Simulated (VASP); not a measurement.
# HfO2 (P4_2/nmc) in VASP: further runs

Runs on HfO2. Level: PBE+U. Tasks: relaxation of cell and atoms.

Program: VASP 6.6.1. These are calculated values, not measurements. Logs are shortened: lines on timing, memory, paths and dates and some standing lists are left out, and cuts for length are marked.

## Step 1: The cell of the first run

It takes space group P4_2/nmc (No. 137, tetragonal). The conventional cell has a = 3.558 Å, b = 3.558 Å, c = 5.172 Å, α = 90.00°, β = 90.00°, γ = 90.00°. Hf (site symmetry -4m2) has 8 O at 2.05 to 2.37 Å within 2.7 Å. O (site symmetry 2mm) has 4 Hf at 2.05 to 2.37 Å and 6 O at 2.57 to 2.59 Å within 2.7 Å.

## Step 2: Relaxation of cell and atoms, PBE+U

INCAR

```
PREC = Accurate ; ENCUT = 600
EDIFF = 1E-6 ; ISMEAR = -1
SIGMA = 0.05 ; LREAL = F
LASPH = T ; NELM = 150
ALGO = Normal ; ISIF = 3
LWAVE = F ; LCHARG = F
LMAXMIX = 4 ; LDAU = T
LDAUTYPE = 2 ; LDAUL = 2 -1
LDAUU = 2 0 ; LDAUJ = 0 0
LDAUPRINT = 1 ; GGA = PE
IBRION = 2 ; NSW = 60
EDIFFG = -0.01
```

KPOINTS

```
regular mesh
0
Gamma
  8 8 5
```

POSCAR

```
HfO2
1.0
    3.5580193300      0.0000000000      0.0000000000
    0.0000000000      3.5580193300      0.0000000000
    0.0000000000      0.0000000000      5.1718612100
Hf O
2 4
Direct
    0.0000000000      0.0000000000      0.0000000000
    0.5000000000      0.5000000000      0.5000000000
    0.0000000000      0.5000000000      0.1972078800
    0.5000000000      0.0000000000      0.3027921200
    0.5000000000      0.0000000000      0.8027921200
    0.0000000000      0.5000000000      0.6972078800
```

Potentials or basis: VASP PAW PBE potentials, release 64 (Hf_pv, O).

Started as:

```bash
$ cat potpaw_PBE.64/Hf_pv/POTCAR potpaw_PBE.64/O/POTCAR > POTCAR
$ mpirun -np 1 vasp_std > vasp.out
```

OUTCAR:

```text
PREC = Accurate
   ENCUT = 600
   EDIFF = 1E-6
   ISMEAR = -1
   LREAL = F
   LASPH = T
   NELM = 150
   ISIF = 3
   GGA = PE
   IBRION = 2
   NSW = 60
   EDIFFG = -0.01

 ion  position               nearest neighbor table
   1  0.000  0.000  0.000-   3 2.05   5 2.05   3 2.05   5 2.05   4 2.37   6 2.37   4 2.37   6 2.37
                             2 3.61   2 3.61   2 3.61   2 3.61   2 3.61   2 3.61   2 3.61   2 3.61
   2  0.500  0.500  0.500-   4 2.05   6 2.05   4 2.05   6 2.05   5 2.37   5 2.37   3 2.37   3 2.37
                             1 3.61   1 3.61   1 3.61   1 3.61   1 3.61   1 3.61   1 3.61   1 3.61
   3  0.000  0.500  0.197-   1 2.05   1 2.05   2 2.37   2 2.37
   4  0.500  0.000  0.303-   2 2.05   2 2.05   1 2.37   1 2.37
   5  0.500  0.000  0.803-   1 2.05   1 2.05   2 2.37   2 2.37
   6  0.000  0.500  0.697-   2 2.05   2 2.05   1 2.37   1 2.37

  LATTYP: Found a simple tetragonal cell.
 ALAT       =     3.5580193300
 C/A-ratio  =     1.4535787275

  Lattice vectors:

 A1 = (   3.5580193300,   0.0000000000,   0.0000000000)
 A2 = (   0.0000000000,   3.5580193300,   0.0000000000)
 A3 = (   0.0000000000,   0.0000000000,   5.1718612100)

Analysis of symmetry for initial positions (statically):
=====================================================================
 Subroutine PRICEL returns:
 Original cell was already a primitive cell.

 Routine SETGRP: Setting up the symmetry group for a
 simple tetragonal supercell.

 Subroutine GETGRP returns: Found 16 space group operations
 (whereof  8 operations were pure point group operations)
 out of a pool of 16 trial point group operations.

The static configuration has the point symmetry D_2d.
 The point group associated with its full space group is D_4h.

Analysis of symmetry for dynamics (positions and initial velocities):
=====================================================================
 Subroutine PRICEL returns:
 Original cell was already a primitive cell.

 Routine SETGRP: Setting up the symmetry group for a
 simple tetragonal supercell.

 Subroutine GETGRP returns: Found 16 space group operations
[... 390 lines left out ...]
  o =  0.1713  v =  0.0000 -1.0000  0.0000  0.0030 -0.0000  0.0000  0.0000  0.0000  0.0000  0.0000      0.0000  0.0000  0.0000  0.0000  0.0000  0.0000  0.0000  0.0000  0.0000  0.0000
  o =  0.1713  v =  0.0000  0.0000  0.0000  0.0000  0.0000  0.0000 -1.0000  0.0000  0.0030 -0.0000      0.0000  0.0000  0.0000  0.0000  0.0000  0.0000  0.0000  0.0000  0.0000  0.0000
  o =  0.1713  v =  0.0000  0.0030 -0.0000  1.0000  0.0000  0.0000  0.0000  0.0000  0.0000  0.0000      0.0000  0.0000  0.0000  0.0000  0.0000  0.0000  0.0000  0.0000  0.0000  0.0000
  o =  0.1713  v =  0.0000  0.0000  0.0000  0.0000  0.0000  0.0000  0.0030 -0.0000  1.0000  0.0000      0.0000  0.0000  0.0000  0.0000  0.0000  0.0000  0.0000  0.0000  0.0000  0.0000
  o =  0.1905  v =  0.0000 -0.0000  0.0000 -0.0000  1.0000  0.0000  0.0000  0.0000  0.0000  0.0000      0.0000  0.0000  0.0000  0.0000  0.0000  0.0000  0.0000  0.0000  0.0000  0.0000
  o =  0.1905  v =  0.0000  0.0000  0.0000  0.0000  0.0000  0.0000 -0.0000  0.0000 -0.0000  1.0000      0.0000  0.0000  0.0000  0.0000  0.0000  0.0000  0.0000  0.0000  0.0000  0.0000

atom =   2  type =  1  l = 2

 onsite density matrix

spin component  1

  0.0703 -0.0000  0.0000  0.0000 -0.0000
 -0.0000  0.1713 -0.0000  0.0000  0.0000
  0.0000 -0.0000  0.0684  0.0000  0.0000
  0.0000  0.0000  0.0000  0.1713 -0.0000
 -0.0000  0.0000  0.0000 -0.0000  0.1905

spin component  2

  0.0703 -0.0000  0.0000  0.0000 -0.0000
 -0.0000  0.1713 -0.0000  0.0000  0.0000
  0.0000 -0.0000  0.0684  0.0000  0.0000
  0.0000  0.0000  0.0000  0.1713 -0.0000
 -0.0000  0.0000  0.0000 -0.0000  0.1905

 occupancies and eigenvectors

  o =  0.0684  v =  0.0000  0.0000  1.0000  0.0000  0.0000  0.0000  0.0000  0.0000  0.0000  0.0000      0.0000  0.0000  0.0000  0.0000  0.0000  0.0000  0.0000  0.0000  0.0000  0.0000
  o =  0.0684  v =  0.0000  0.0000  0.0000  0.0000  0.0000  0.0000  0.0000  1.0000  0.0000  0.0000      0.0000  0.0000  0.0000  0.0000  0.0000  0.0000  0.0000  0.0000  0.0000  0.0000
  o =  0.0703  v =  1.0000  0.0000  0.0000  0.0000  0.0000  0.0000  0.0000  0.0000  0.0000  0.0000      0.0000  0.0000  0.0000  0.0000  0.0000  0.0000  0.0000  0.0000  0.0000  0.0000
  o =  0.0703  v =  0.0000  0.0000  0.0000  0.0000  0.0000  1.0000  0.0000  0.0000  0.0000  0.0000      0.0000  0.0000  0.0000  0.0000  0.0000  0.0000  0.0000  0.0000  0.0000  0.0000
  o =  0.1713  v =  0.0000  0.9995  0.0000 -0.0329  0.0000  0.0000  0.0000  0.0000  0.0000  0.0000      0.0000  0.0000  0.0000  0.0000  0.0000  0.0000  0.0000  0.0000  0.0000  0.0000
  o =  0.1713  v =  0.0000  0.0000  0.0000  0.0000  0.0000  0.0000  0.9995  0.0000 -0.0329  0.0000      0.0000  0.0000  0.0000  0.0000  0.0000  0.0000  0.0000  0.0000  0.0000  0.0000
  o =  0.1713  v =  0.0000 -0.0329  0.0000 -0.9995  0.0000  0.0000  0.0000  0.0000  0.0000  0.0000      0.0000  0.0000  0.0000  0.0000  0.0000  0.0000  0.0000  0.0000  0.0000  0.0000
  o =  0.1713  v =  0.0000  0.0000  0.0000  0.0000  0.0000  0.0000 -0.0329  0.0000 -0.9995  0.0000      0.0000  0.0000  0.0000  0.0000  0.0000  0.0000  0.0000  0.0000  0.0000  0.0000
  o =  0.1905  v =  0.0000  0.0000  0.0000  0.0000  0.0000  0.0000 -0.0000 -0.0000 -0.0000  1.0000      0.0000  0.0000  0.0000  0.0000  0.0000  0.0000  0.0000  0.0000  0.0000  0.0000
  o =  0.1905  v =  0.0000 -0.0000 -0.0000 -0.0000  1.0000  0.0000  0.0000  0.0000  0.0000  0.0000      0.0000  0.0000  0.0000  0.0000  0.0000  0.0000  0.0000  0.0000  0.0000  0.0000

--------------------------------------- Ionic step       13  -------------------------------------------

 number of electron      44.0000020 magnetization

 Free energy of the ion-electron system (eV)
  ---------------------------------------------------
  ext. energy  EPLUGINS =         0.00000000
  ---------------------------------------------------
  free energy    TOTEN  =       -58.33972253 eV

  energy without entropy =      -58.33972253  energy(sigma->0) =      -58.33972253

 E-fermi :   4.5801     XC(G=0): -11.6031

 val. band max:        3.4353100729   @ k =   0.5000   0.5000   0.4000
 cond. band min:       8.1374767056   @ k =   0.0000   0.0000   0.0000
 fundamental gap:      4.7021666326
 Fermi energy:         4.5800961263

 k-point     1 :       0.0000    0.0000    0.0000
  band No.  band energies     occupation
      1     -26.4671      2.00000
      2     -26.1626      2.00000
      3     -26.1626      2.00000
      4     -26.1151      2.00000
      5     -26.0686      2.00000
      6     -26.0686      2.00000
[... 685 lines left out ...]
     25       9.3901      0.00000
     26       9.3901      0.00000

 [... further k-points ...]
[... 5 lines left out ...]
  --------------------------------------------------------------------------------------
  -------------------------------------------------------------------------------------
  Total        0.0043205      0.0043205      0.0182075      0.0000000      0.0000000     -0.0000000
  in kB        0.1017293      0.1017293      0.4287093      0.0000000      0.0000000     -0.0000000
  external PRESSURE =       0.2107226 kB  Pullay stress =       0.0000000 kB
[... 21 lines left out ...]
  FREE ENERGIE OF THE ION-ELECTRON SYSTEM (eV)
  ---------------------------------------------------
  free  energy   TOTEN  =       -58.3397225329 eV

  energy  without entropy=      -58.3397225329  energy(sigma->0) =      -58.33972253

 reached required accuracy - stopping structural energy minimisation
```

OSZICAR:

```text
N       E                     dE             d eps       ncg     rms          rms(c)
DAV:   1     0.298177337190E+03    0.29818E+03   -0.27966E+04  2340   0.189E+03
DAV:   2    -0.557139049505E+02   -0.35389E+03   -0.34823E+03  3072   0.432E+02
DAV:   3    -0.698029722192E+02   -0.14089E+02   -0.14065E+02  2762   0.823E+01
DAV:   4    -0.699408367073E+02   -0.13786E+00   -0.13779E+00  3092   0.891E+00
[... 116 lines left out ...]
DAV:   1    -0.583403657442E+02   -0.84702E-03   -0.29741E-02  2340   0.133E+00    0.394E-01
DAV:   2    -0.583398466776E+02    0.51907E-03   -0.20570E-03  2830   0.293E-01    0.997E-02
DAV:   3    -0.583397502455E+02    0.96432E-04   -0.79029E-05  2706   0.689E-02    0.553E-02
DAV:   4    -0.583397231063E+02    0.27139E-04   -0.65009E-05  2728   0.569E-02    0.498E-02
DAV:   5    -0.583397225329E+02    0.57339E-06   -0.31527E-06  2262   0.119E-02
  13 F= -.58339723E+02 E0= -.58339723E+02  d E =-.498140E-04
```

Run time: 14 min. Hardware: 1 thread of AMD EPYC 7R43 (Zen 3), shared host; peak memory 0.2 GiB.

Results:

```
Free energy                           : -58.3397 eV
Relaxed volume                        : 11.34 Å³/atom
Relaxed cell                          : a = 3.614 Å, b = 3.614 Å, c = 5.209 Å, α = 90.00°, β = 90.00°, γ = 90.00°
Space group after relaxing (to 0.1 Å) : P4_2/nmc (No. 137)
Energy gained by relaxing             : 21.6 meV/atom
Ionic steps                           : 13
Pressure after relaxing               : 0.0 GPa
Band gap on the k mesh                : 4.70 eV (least direct gap 4.79 eV)
```

The path:
```csv
step,energy change (eV),largest force (eV/Å),pressure (GPa),volume (Å³)
1,0.0000,0.4034,12.40,65.47
2,0.1551,0.2755,-15.45,73.81
3,-0.1226,0.0926,-0.53,68.65
4,-0.1226,0.1008,-0.06,68.55
5,-0.1242,0.0872,-0.02,68.48
6,-0.1276,0.0467,0.09,68.27
7,-0.1286,0.0226,0.42,67.85
8,-0.1291,0.0002,0.29,68.00
9,-0.1276,0.0183,-1.12,68.30
10,-0.1295,0.0059,-0.13,68.09
11,-0.1295,0.0058,-0.16,68.10
12,-0.1293,0.0117,0.35,67.94
13,-0.1295,0.0001,0.02,68.05
```

Final structure:
```
CELL_PARAMETERS angstrom
3.61422 0.00000 0.00000
0.00000 3.61422 0.00000
0.00000 0.00000 5.20916
ATOMIC_POSITIONS crystal
Hf 0.00000 0.00000 0.00000
Hf 0.50000 0.50000 0.50000
O 0.00000 0.50000 0.20534
O 0.50000 0.00000 0.29466
O 0.50000 0.00000 0.79466
O 0.00000 0.50000 0.70534
```

Levels at points of the mesh, in eV from the valence-band top:
| k point | band 18 | band 19 | band 20 | band 21 | band 22 | band 23 | band 24 | band 25 | band 26 |
| --- | --- | --- | --- | --- | --- | --- | --- | --- | --- |
| (0.00, 0.00, 0.00) | -1.15 | -0.35 | -0.13 | -0.09 | -0.09 | 4.70 | 4.95 | 5.75 | 6.08 |
| (0.50, 0.00, 0.00) | -2.10 | -1.44 | -1.44 | -0.15 | -0.15 | 5.24 | 5.24 | 6.21 | 6.21 |
| (0.50, 0.50, 0.00) | -0.96 | -0.76 | -0.76 | -0.31 | -0.31 | 5.48 | 5.48 | 6.36 | 6.36 |

Eigenvalues of the final occupation matrices:
```csv
site,spin,trace,eigenvalues
site 1 d,1,0.67,0.07 0.07 0.17 0.17 0.19
site 1 d,2,0.67,0.07 0.07 0.17 0.17 0.19
site 2 d,1,0.67,0.07 0.07 0.17 0.17 0.19
site 2 d,2,0.67,0.07 0.07 0.17 0.17 0.19
```

Caveat: spin-orbit coupling is left out, which moves the levels of the heavy elements.

## Step 3: Relaxation of cell and atoms, PBE+U

INCAR

```
  ALGO = Normal
  EDIFF = 1E-7
  EDIFFG = -0.01
  ENCUT = 600
  GGA = PE
  IBRION = 2
  ISIF = 3
  ISMEAR = -1
  LASPH = T
  LCHARG = F
  LDAU = T
  LDAUJ = 0 0
  LDAUL = 2 -1
  LDAUPRINT = 1
  LDAUTYPE = 2
  LDAUU = 3 0
  LMAXMIX = 4
  LREAL = F
  LWAVE = F
  NELM = 150
  NSW = 60
  PREC = Accurate
  SIGMA = 0.05
```

KPOINTS

```
k-points
0
Gamma
  8 8 5
```

POSCAR is that of step 2.

Potentials or basis: VASP PAW PBE potentials, release 64 (Hf_pv, O).

Started as:

```bash
$ cat potpaw_PBE.64/Hf_pv/POTCAR potpaw_PBE.64/O/POTCAR > POTCAR
$ mpirun -np 1 vasp_std > vasp.out
```

It took 20 min on 1 thread of AMD EPYC 7R43 (Zen 3), shared host; peak memory 0.21 GiB.

The run converged. Its results:

| Property | Result |
| --- | --- |
| Free energy | -57.2305 eV |
| Relaxed volume | 11.41 Å³/atom |
| Relaxed cell | a = 3.628 Å, b = 3.628 Å, c = 5.202 Å, α = 90.00°, β = 90.00°, γ = 90.00° |
| Space group after relaxing (to 0.1 Å) | P4_2/nmc (No. 137) |
| Energy gained by relaxing | 35.5 meV/atom |
| Ionic steps | 16 |
| Pressure after relaxing | -0.1 GPa |
| Largest force after relaxing | 0.006 eV/Å |
| Band gap on the k mesh | 4.65 eV (least direct gap 4.81 eV) |

Forces on the atoms (eV/Å):
```
Hf   0.000  0.000  0.000
Hf   0.000  0.000  0.000
O    0.000  0.000 -0.006
O    0.000  0.000  0.006
O    0.000  0.000  0.006
O    0.000  0.000 -0.006
```

The path:
```csv
step,energy change (eV),largest force (eV/Å),pressure (GPa),volume (Å³)
1,0.0000,0.5557,15.54,65.47
2,0.2329,0.2887,-18.33,76.02
3,-0.1931,0.1524,-0.65,69.48
4,-0.1932,0.1610,-0.33,69.38
5,-0.1931,0.1679,-0.05,69.30
6,-0.1975,0.1467,0.03,69.18
7,-0.2071,0.0894,0.28,68.81
8,-0.2120,0.0015,1.06,68.09
9,-0.2064,0.0630,-2.43,68.99
10,-0.2129,0.0175,0.07,68.33
11,-0.2129,0.0169,0.10,68.33
12,-0.2131,0.0104,0.08,68.35
13,-0.2131,0.0077,0.08,68.36
14,-0.2131,0.0084,-0.12,68.44
15,-0.2132,0.0087,-0.17,68.46
16,-0.2132,0.0062,-0.10,68.45
```

Final structure:
```cif
data_structure
_symmetry_space_group_name_H-M 'P 1'
_symmetry_Int_Tables_number 1
_cell_length_a 3.6276
_cell_length_b 3.6276
_cell_length_c 5.2015
_cell_angle_alpha 90.000
_cell_angle_beta 90.000
_cell_angle_gamma 90.000
_cell_volume 68.45
loop_
_atom_site_label
_atom_site_type_symbol
_atom_site_fract_x
_atom_site_fract_y
_atom_site_fract_z
_atom_site_occupancy
Hf1 Hf 0.00000 0.00000 0.00000 1
Hf2 Hf 0.50000 0.50000 0.50000 1
O1 O 0.00000 0.50000 0.21179 1
O2 O 0.50000 0.00000 0.28821 1
O3 O 0.50000 0.00000 0.78821 1
O4 O 0.00000 0.50000 0.71179 1
```

Levels at points of the mesh, in eV from the valence-band top:
```
           k point  band 19  band 20  band 21  band 22  band 23  band 24  band 25  band 26
(0.00, 0.00, 0.00)    -0.21    -0.19    -0.16    -0.16     4.65     5.02     5.61     5.85
(0.50, 0.00, 0.00)    -1.53    -1.53    -0.22    -0.22     5.28     5.28     6.23     6.23
(0.50, 0.50, 0.00)    -0.82    -0.82    -0.19    -0.19     5.25     5.25     6.49     6.49
```

Eigenvalues of the final occupation matrices:
| site | spin | trace | eigenvalues |
| --- | --- | --- | --- |
| site 1 d | 1 | 0.64 | 0.06 0.06 0.17 0.17 0.18 |
| site 1 d | 2 | 0.64 | 0.06 0.06 0.17 0.17 0.18 |
| site 2 d | 1 | 0.64 | 0.06 0.06 0.17 0.17 0.18 |
| site 2 d | 2 | 0.64 | 0.06 0.06 0.17 0.17 0.18 |

Caveat: spin-orbit coupling is left out, which moves the levels of the heavy elements.
